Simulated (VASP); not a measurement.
GaHgP2, 4 atoms in the cell. Symmetry: P-3m1, No. 164, trigonal system. The conventional cell has a = 3.610 Å, b = 3.610 Å, c = 6.832 Å, α = 90.00°, β = 90.00°, γ = 120.00°. Within 3.7 Å of Ga (site symmetry -3m) lie 6 P at 2.54 Å and 2 Hg at 3.42 Å and 6 Ga at 3.61 Å. Hg (site symmetry -3m) has 6 P at 2.86 Å and 2 Ga at 3.42 Å and 6 Hg at 3.61 Å within 3.8 Å. Within 3.4 Å of P (site symmetry 3m) lie 3 Ga at 2.54 Å and 3 Hg at 2.86 Å. 

| Item | Value |
| --- | --- |
| Program | VASP 6.6.1 |
| Task | single point |
| Functional | PBE |
| Potentials or basis | VASP PAW PBE potentials, release 64 (Ga_d, Hg, P) |
| Cutoff | 500 eV |
| k mesh | 6 × 6 × 4 |
| Occupations | gaussian, width 0.1 eV |
| Spin | no spin polarisation |
| Dipole correction | no |
| Further INCAR settings | ALGO = Normal; EDIFF = 1e-06; NBANDS = 26 |

Potentials or basis: VASP PAW PBE potentials, release 64 (Ga_d, Hg, P).

Run with:

```bash
$ cat potpaw_PBE.64/Ga_d/POTCAR potpaw_PBE.64/Hg/POTCAR potpaw_PBE.64/P/POTCAR > POTCAR
$ mpirun -np 1 vasp_std > vasp.out
```

Hardware: 1 thread of Intel(R) Xeon(R) Processor (Emerald Rapids) (shared host).

Problem. How long does it take, and how much memory?

Solution. Run time: 30 s on 1 thread of Intel(R) Xeon(R) Processor (Emerald Rapids), with other jobs on the host, peak memory 0.21 GiB. Counts: scf iterations 13, k points 24.
